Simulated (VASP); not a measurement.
# CdF3 (Fm-3m) in VASP: single point with PBEsol

Aim: the single point of CdF3 with PBEsol.

Program: VASP 6.6.1. These are calculated values, not measurements. Logs are shortened: lines on timing, memory, paths and dates and some standing lists are left out, and cuts for length are marked.

**1. The cell of the first run**

The structure is cubic, space group Fm-3m (No. 225). Conventional cell: a = 5.816 Å, b = 5.816 Å, c = 5.816 Å, α = 90.00°, β = 90.00°, γ = 90.00°. Within 3.3 Å of Cd (site symmetry m-3m) lie 14 F at 2.52 to 2.91 Å. F (site symmetry -43m) has 4 Cd at 2.52 Å and 10 F at 2.52 to 2.91 Å within 3.3 Å. F (site symmetry m-3m) has 8 F at 2.52 Å and 6 Cd at 2.91 Å within 3.3 Å.

**2. Single point, PBEsol, collinear spin (Hg replaced by Cd, lengths x 1.024, strained)**

File INCAR:

```
SYSTEM = CdF3
  PREC = Accurate
  ENCUT = 520
  EDIFF = 1E-6
  ISMEAR = 0
  SIGMA = 0.1
  LREAL = .False.
  LASPH = .True.
  NELM = 150
  ALGO = Normal
  ISIF = 2
  LWAVE = .False.
  LCHARG = .False.
  ISPIN = 2
  MAGMOM = 0 0.24 0.24 0.63
  LORBIT = 11
  GGA = PS
  NBANDS = 28
```

File KPOINTS:

```
regular mesh
0
Gamma
  12 12 12
  0 0 0
```

File POSCAR:

```
CdF3
1.0
    0.0000000000      2.9079915891      2.9079915891
    2.9079915891      0.0000000000      2.9079915891
    2.9079915891      2.9079915891      0.0000000000
Cd F
1 3
Direct
    0.0000000000      0.0000000000      0.0000000000
    0.2500000000      0.2500000000      0.2500000000
    0.7500000000      0.7500000000      0.7500000000
    0.5000000000      0.5000000000      0.5000000000
```

Potentials or basis: VASP PAW PBE potentials, release 64 (Cd, F).

On the command line:

```
$ cat potpaw_PBE.64/Cd/POTCAR potpaw_PBE.64/F/POTCAR > POTCAR
$ mpirun -np 1 vasp_std > vasp.out
```

OUTCAR:

```text
SYSTEM = CdF3
   PREC = Accurate
   ENCUT = 520
   EDIFF = 1E-6
   ISMEAR = 0
   LREAL = .False.
   LASPH = .True.
   NELM = 150
   ISIF = 2
   ISPIN = 2
   LORBIT = 11
   GGA = PS

 ion  position               nearest neighbor table
   1  0.000  0.000  0.000-   3 2.52   3 2.52   3 2.52   2 2.52   3 2.52   2 2.52   2 2.52   2 2.52

   2  0.250  0.250  0.250-   1 2.52   1 2.52   1 2.52   1 2.52
   3  0.750  0.750  0.750-   1 2.52   1 2.52   1 2.52   1 2.52
   4  0.500  0.500  0.500-

  LATTYP: Found a face centered cubic cell.
 ALAT       =     5.8159831782

  Lattice vectors:

 A1 = (   0.0000000000,   2.9079915891,   2.9079915891)
 A2 = (   2.9079915891,   0.0000000000,   2.9079915891)
 A3 = (   2.9079915891,   2.9079915891,   0.0000000000)

Analysis of symmetry for initial positions (statically):
=====================================================================
 Subroutine PRICEL returns:
 Original cell was already a primitive cell.

 Routine SETGRP: Setting up the symmetry group for a
 face centered cubic supercell.

 Subroutine GETGRP returns: Found 48 space group operations
 (whereof 48 operations were pure point group operations)
 out of a pool of 48 trial point group operations.

The static configuration has the point symmetry O_h .

Analysis of symmetry for dynamics (positions and initial velocities):
=====================================================================
 Subroutine PRICEL returns:
 Original cell was already a primitive cell.

 Routine SETGRP: Setting up the symmetry group for a
 face centered cubic supercell.

 Subroutine GETGRP returns: Found 48 space group operations
 (whereof 48 operations were pure point group operations)
 out of a pool of 48 trial point group operations.

The dynamic configuration has the point symmetry O_h .

Analysis of structural, dynamic, and magnetic symmetry:
=====================================================================
 Subroutine PRICEL returns:
 Original cell was already a primitive cell.

 Routine SETGRP: Setting up the symmetry group for a
 face centered cubic supercell.

 Subroutine GETGRP returns: Found 48 space group operations
 (whereof 48 operations were pure point group operations)
 out of a pool of 48 trial point group operations.

The overall configuration has the point symmetry O_h .

 Subroutine INISYM returns: Found 48 space group operations
 (whereof 48 operations are pure point group operations),
 and found     1 'primitive' translations

----------------------------------------------------------------------------------------

                                     Primitive cell

  volume of cell :      49.1824

  direct lattice vectors                    reciprocal lattice vectors
     0.000000000  2.907991589  2.907991589    -0.171939975  0.171939975  0.171939975
     2.907991589  0.000000000  2.907991589     0.171939975 -0.171939975  0.171939975
     2.907991589  2.907991589  0.000000000     0.171939975  0.171939975 -0.171939975

  length of vectors
     4.112521145  4.112521145  4.112521145     0.297808772  0.297808772  0.297808772

  position of ions in fractional coordinates (direct lattice)
     0.000000000  0.000000000  0.000000000
     0.250000000  0.250000000  0.250000000
     0.750000000  0.750000000  0.750000000
     0.500000000  0.500000000  0.500000000

  ion indices of the primitive-cell ions
   primitive index   ion index
                 1           1
                 2           2
                 3           3
                 4           4

----------------------------------------------------------------------------------------

 KPOINTS: regular mesh

Automatic generation of k-mesh.
 Grid dimensions read from file:
 generate k-points for:   12   12   12

 Generating k-lattice:

  Cartesian coordinates                     Fractional coordinates (reciprocal lattice)
    -0.014328331  0.014328331  0.014328331     0.083333333  0.000000000  0.000000000
     0.014328331 -0.014328331  0.014328331     0.000000000  0.083333333  0.000000000
     0.014328331  0.014328331 -0.014328331     0.000000000  0.000000000  0.083333333

  Length of vectors
     0.024817398  0.024817398  0.024817398

  Shift w.r.t. Gamma in fractional coordinates (k-lattice)
     0.000000000  0.000000000  0.000000000

 Subroutine IBZKPT returns following result:
 ===========================================

 Found     72 irreducible k-points:

 Following reciprocal coordinates:
            Coordinates               Weight
  0.000000  0.000000  0.000000      1.000000
  0.083333  0.000000  0.000000      8.000000
  0.166667  0.000000  0.000000      8.000000
  0.250000  0.000000  0.000000      8.000000
  0.333333  0.000000  0.000000      8.000000
  0.416667  0.000000  0.000000      8.000000
[... 16 lines left out ...]
  0.500000  0.166667  0.000000     24.000000
 -0.416667  0.166667  0.000000     24.000000
 [... further k-points ...]
   k-points           NKPTS =     72   k-points in BZ     NKDIM =     72   number of bands    NBANDS=     28
   number of dos      NEDOS =    301   number of ions     NIONS =      4
   total plane-waves  NPLWV =  32768
   dimension x,y,z NGX =    32 NGY =   32 NGZ =   32
   dimension x,y,z NGXF=    64 NGYF=   64 NGZF=   64
   ions per type =               1   3
   NGX,Y,Z   is equivalent  to a cutoff of  12.94, 12.94, 12.94 a.u.
   NGXF,Y,Z  is equivalent  to a cutoff of  25.87, 25.87, 25.87 a.u.
 SYSTEM =  CdF3
   PREC   = accura    normal or accurate (medium, high low for compatibility)
   ISTART =      0    job   : 0-new  1-cont  2-samecut
   ICHARG =      2    charge: 1-file 2-atom 10-const
   ISPIN  =      2    spin polarized calculation?
   LNONCOLLINEAR =      F non collinear calculations
   LSORBIT =      F    spin-orbit coupling
   LASPH  =      T    aspherical Exc in radial PAW
   ENCUT  =  520.0 eV  38.22 Ry    6.18 a.u.   7.65  7.65  7.65*2*pi/ulx,y,z
   NELM   =    150;   NELMIN=  2; NELMDL= -5     # of ELM steps
   EDIFF  = 0.1E-05   stopping-criterion for ELM
   LREAL  =      F    real-space projection
[... 7 lines left out ...]
   TEBEG  =    0.0;   TEEND  =   0.0 temperature during run
   PSTRESS=    0.0 pullay stress
   NELECT =      33.0000    total number of electrons
   NUPDOWN=      -1.0000    fix difference up-down
   EMIN   =  10.00;   EMAX   =-10.00  energy-range for DOS
   EFERMI =   0.00;   METHOD = LEGACY
   ISMEAR =     0;   SIGMA  =   0.10  broadening in eV -4-tet -1-fermi 0-gaus
   EFERMI_NEDOS =   21; number of points for ismear=-14 and -15
   IALGO  =     38    algorithm
   IMIX   =      4    mixing-type and parameters
     AMIX     =   0.40;   BMIX     =  1.00
     AMIX_MAG =   1.60;   BMIX_MAG =  1.00
  volume/ion in A,a.u.               =      12.30        82.97
  Fermi-wavevector in a.u.,A,eV,Ry     =   1.433209  2.708373 27.947582  2.054089
  Thomas-Fermi vector in A             =   2.552753
   LORBIT       =     11    0 simple, 1 ext, 2 COOP (PROOUT), +10 PAW based schemes
   GGA     = PS    functional components
   LHFCALC =     F    Hartree Fock is set to
   AEXX    =    0.0000 exact exchange contribution
   IVDW    =     0    specifies the selected vdW correction
   LEPSILON=     F    determine dielectric tensor
   LRPA    =     F    only Hartree local field effects (RPA)
 spin polarized calculation
 Gauss-broadening in eV      SIGMA  =   0.10
  energy-cutoff  :      520.00
  volume of cell :       49.18
 maximum number of plane-waves:      1363
   NGX = 15   NGY = 15   NGZ = 15

 number of electron      32.9999981 magnetization       0.9999869

 Free energy of the ion-electron system (eV)
  ---------------------------------------------------
  ext. energy  EPLUGINS =         0.00000000
  ---------------------------------------------------
  free energy    TOTEN  =       -12.18543017 eV

  energy without entropy =      -12.14814615  energy(sigma->0) =      -12.16678816

 E-fermi :  -1.5406     XC(G=0): -10.9152

 val. band max:       -1.5422139506   @ k =   0.4167   0.0833   0.0000
 cond. band min:      -1.5405988665   @ k =   0.5000   0.3333   0.0000
 fundamental gap:      0.0016150841
 Fermi energy:        -1.5406060636

 spin component 1

 k-point     1 :       0.0000    0.0000    0.0000
  band No.  band energies     occupation
      1     -22.7315      1.00000
      2     -21.5156      1.00000
      3     -21.3221      1.00000
      4      -7.3017      1.00000
      5      -7.3017      1.00000
      6      -7.3017      1.00000
[... 20 lines left out ...]
     27      19.4095      0.00000
     28      21.8655      0.00000
[... 683 lines left out ...]
 k-point    24 :      -0.4167    0.1667    0.0000
  band No.  band energies     occupation
      1     -22.2093      1.00000
      2     -21.8051      1.00000
      3     -21.5761      1.00000
      4      -7.1348      1.00000
      5      -7.1171      1.00000
      6      -6.8018      1.00000
[... 20 lines left out ...]
     27      19.8393      0.00000
     28      20.9706      0.00000

 [... further k-points ...]

 spin component 2

 k-point     1 :       0.0000    0.0000    0.0000
  band No.  band energies     occupation
      1     -22.1624      1.00000
      2     -21.1259      1.00000
      3     -20.5188      1.00000
      4      -7.2574      1.00000
      5      -7.2574      1.00000
      6      -7.2574      1.00000
[... 20 lines left out ...]
     27      19.5090      0.00000
     28      22.0475      0.00000
[... 683 lines left out ...]
 k-point    24 :      -0.4167    0.1667    0.0000
  band No.  band energies     occupation
      1     -21.5788      1.00000
      2     -21.4233      1.00000
      3     -20.8297      1.00000
      4      -7.0874      1.00000
      5      -7.0714      1.00000
      6      -6.7826      1.00000
[... 20 lines left out ...]
     27      19.9155      0.00000
     28      21.0015      0.00000

 [... further k-points ...]

------------------------ aborting loop because EDIFF is reached ----------------------------------------

  FORCE on cell =-STRESS in cart. coord.  units (eV):
  Direction    XX          YY          ZZ          XY          YZ          ZX
  --------------------------------------------------------------------------------------
  -------------------------------------------------------------------------------------
  Total       -3.1767543     -3.1767543     -3.1767543      0.0000000      0.0000000     -0.0000000
  in kB     -103.4867551   -103.4867551   -103.4867551      0.0000000      0.0000000     -0.0000000
  external PRESSURE =    -103.4867551 kB  Pullay stress =       0.0000000 kB

 VOLUME and BASIS-vectors are now :
 -----------------------------------------------------------------------------
  energy-cutoff  :      520.00
  volume of cell :       49.18
      direct lattice vectors                 reciprocal lattice vectors
     0.000000000  2.907991589  2.907991589    -0.171939975  0.171939975  0.171939975
     2.907991589  0.000000000  2.907991589     0.171939975 -0.171939975  0.171939975
     2.907991589  2.907991589  0.000000000     0.171939975  0.171939975 -0.171939975

 POSITION                                       TOTAL-FORCE (eV/Angst)
 -----------------------------------------------------------------------------------
      0.00000      0.00000      0.00000         0.000000     -0.000000     -0.000000
      1.45400      1.45400      1.45400         0.000000      0.000000      0.000000
      4.36199      4.36199      4.36199        -0.000000     -0.000000     -0.000000
      2.90799      2.90799      2.90799         0.000000     -0.000000     -0.000000
 -----------------------------------------------------------------------------------
    total drift:                                0.000000     -0.000000      0.000000

  FREE ENERGIE OF THE ION-ELECTRON SYSTEM (eV)
  ---------------------------------------------------
  free  energy   TOTEN  =       -12.1854301679 eV

  energy  without entropy=      -12.1481461497  energy(sigma->0) =      -12.16678816

 total charge

# of ion       s       p       d       tot
------------------------------------------
    1        0.192   0.126   9.635   9.954
    2        1.744   4.227   0.000   5.972
    3        1.744   4.227   0.000   5.972
    4        1.754   4.135   0.000   5.890
--------------------------------------------------
tot          5.435  12.716   9.635  27.787

 magnetization (x)

# of ion       s       p       d       tot
------------------------------------------
    1       -0.010  -0.004   0.017   0.003
    2        0.000   0.202   0.000   0.203
    3        0.000   0.202   0.000   0.203
    4        0.002   0.520   0.000   0.522
--------------------------------------------------
tot         -0.006   0.919   0.017   0.930
```

Run time: 2.4 min. Hardware: 1 thread of Intel Xeon Platinum 8259CL at 2.50GHz (Skylake/Cascade Lake), shared host; peak memory 0.29 GiB.

Results:

| Property | Result |
| --- | --- |
| Free energy | -12.1854 eV |
| Pressure | -10.3 GPa |
| Band gap on the k mesh | zero (filled and empty bands overlap) |
| Net moment | 1.00 μB per cell |
| Site moments | Cd +0.00; F +0.20, +0.52 (each value once) μB |
| Valence electrons inside the program's atomic spheres | Cd 9.95; F 5.97, 5.89 (each value once) |

Caveat: the cell differs from its parent crystal (Hg replaced by Cd, lengths x 1.024, strained); the cell stands under tension; the PAW data sets were made with another functional, which shifts forces and pressure a little.
